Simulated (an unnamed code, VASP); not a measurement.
## Ca3Zr2N: VASP beside the unnamed code

The input INCAR:

```
SYSTEM = Ca3Zr2N
PREC = Accurate ; ENCUT = 600
EDIFF = 1E-6 ; ISMEAR = 0
SIGMA = 0.1 ; LREAL = .False.
LASPH = .True. ; NELM = 100
ALGO = Normal ; ISIF = 3
LWAVE = .False. ; LCHARG = .False.
GGA = PE ; IBRION = 2
NSW = 90 ; EDIFFG = -0.04
```

File KPOINTS:

```
regular mesh
0
Gamma
  6 6 2
  0 0 0
```

POSCAR

```
Ca3Zr2N
1.0
    3.6763102500      0.0000000000      0.0000000000
   -1.8381551300      3.1837780700      0.0000000000
    0.0000000000      0.0000000000      9.0089887300
Ca Zr N
3 2 1
Direct
    0.0000000000      0.0000000000      0.5000000000
    0.3333333300      0.6666666700      0.1780929900
    0.6666666700      0.3333333300      0.8219070100
    0.3333333300      0.6666666700      0.6610567600
    0.6666666700      0.3333333300      0.3389432400
    0.0000000000      0.0000000000      0.0000000000
```

Input for the unnamed code:

```yaml
crystal:
  lattice:
    - [3.67631025, 0.0, 0.0]
    - [-1.83815513, 3.18377807, 0.0]
    - [0.0, 0.0, 9.00898873]
  atoms:
    - { symbol: Ca, position: [0.0, 0.0, 0.5] }
    - { symbol: Ca, position: [0.33333333, 0.66666667, 0.17809299] }
    - { symbol: Ca, position: [0.66666667, 0.33333333, 0.82190701] }
    - { symbol: Zr, position: [0.33333333, 0.66666667, 0.66105676] }
    - { symbol: Zr, position: [0.66666667, 0.33333333, 0.33894324] }
    - { symbol: "N", position: [0.0, 0.0, 0.0] }
basis:
  ecutwfc: 420
kpoints:
  mp_grid: { grid: [6, 6, 2] }
hamiltonian:
  xc: pbe
scf:
  occupations: { method: gaussian, width: 0.1 }
  lower_state_search: "off"
output:
  forces: true
  stress: true
  eigenvalues: true
relax:
  adjacent_minimum: "off"
  f_tol: 0.04
  max_steps: 70
  cell: { stress_tol: 0.4 }
```

Change from the starting cell: species swapped into the Na3BrCl2 type (P-3m1, No. 164).

Alike in both runs: task relaxation of cell and atoms; functional PBE; k mesh 6 × 6 × 2; occupations gaussian, width 0.1 eV; no spin polarisation.

|  | VASP | unnamed code |
| --- | --- | --- |
| version | VASP 6.6.1 | unnamed code |
| potentials or method | VASP PAW PBE potentials, release 64 (Ca_sv, Zr_sv, N), cutoff 600 eV | scalar-relativistic, plane waves, PAW |
| valence electrons in the cell | 59 | 59 |

```csv
,VASP,unnamed code,unnamed code less VASP
"gap on the k mesh at the Fermi level, each at its own relaxed structure (eV)",none,none,-
relaxed volume (Å³/atom),24.16,25.01,+0.847
relaxed cell length with the largest relative difference (Å),14.519,15.184,+0.6657
```

A gap of «none» marks a metal or a gap that the smearing closes.

Noted on VASP's run: the volume moved by over 15 %.

How long it took:

|  | VASP | unnamed code |
| --- | --- | --- |
| wall time | not given | 42 s |
| run on | 1 core | 1 thread |
| processor | AMD EPYC 9R45 (Zen 5) | AMD EPYC 9R45 (Zen 5) |
| launch command | `mpirun -np 1 vasp_std > vasp.out` | `dft run input.yaml --threads 1 --pin off --max-ram 2560MiB --backend cpu --events-out ev --progress --plain --runs-dir out` |

Each run was timed once on a host shared with other jobs, which can slow it. The unnamed code's time covers its whole relaxation, of 24 steps. The unnamed code was a development build. These times show the scale of the cost.
